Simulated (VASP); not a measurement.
**TiTe2: electric field gradients with PBE**

TiTe2:

```
CELL_PARAMETERS angstrom
3.77700 0.00000 0.00000
-1.88850 3.27098 0.00000
0.00000 0.00000 6.49800
ATOMIC_POSITIONS crystal
Ti 0.00000 0.00000 0.00000
Te 0.66667 0.33333 0.26280
Te 0.33333 0.66667 0.73720
```

| Property | Result |
| --- | --- |
| Program | VASP 6.6.1 |
| Task | electric field gradients |
| Functional | PBE |
| Potentials or basis | VASP PAW PBE potentials, release 64 (Ti_sv, Te) |
| Cutoff | 520 eV |
| k mesh | 13 × 13 × 7 |
| Occupations | fermi-dirac, width 0.03 eV |
| Spin | no spin polarisation |
| Dipole correction | no |
| Further INCAR settings | ALGO = Normal; EDIFF = 1e-08; NBANDS = 19 |

```yaml
Pressure: 0.9 GPa
Largest_force: 0.042 eV/Å
Band_gap_on_the_k_mesh: zero (bands 12 and 13 overlap by 0.65 eV)
Largest_electric_field_gradient_by_atom: Ti -27.7; Te -62.9 V/Å²
```

Forces in eV/Å, atoms in the order of the input:
```
Ti   0.000  0.000  0.000
Te   0.000  0.000  0.042
Te   0.000  0.000 -0.042
```

Stress tensor (GPa, compression positive):
```
0.57 0.00 0.00
0.00 0.57 0.00
0.00 0.00 1.62
```

Levels at points of the mesh, in eV from the Fermi level:
```csv
k point,band 9,band 10,band 11,band 12,band 13,band 14,band 15,band 16
"(0.00, 0.00, 0.00)",-1.71,0.32,0.36,0.36,0.55,1.04,1.04,3.03
```

Electric field gradients, principal values (V/Å²):
| atom | least | middle | greatest (by size) |
| --- | --- | --- | --- |
| 1 Ti | 13.834 | 13.838 | -27.672 |
| 2 Te | 31.457 | 31.457 | -62.914 |
| 3 Te | 31.457 | 31.457 | -62.914 |

Wall time 120 s on 1 thread of Intel(R) Xeon(R) Platinum 8488C (Sapphire Rapids), on a shared host, peak memory 0.32 GiB.

Caveat: without QUAD_EFG the Cq values of the log hold for a quadrupole moment of 1 mb, not for the nuclei; spin-orbit coupling is left out, which moves the levels of the heavy elements; this functional lacks dispersion, which binds layers or chains, so the pressure and a relaxed spacing across them are unreliable.
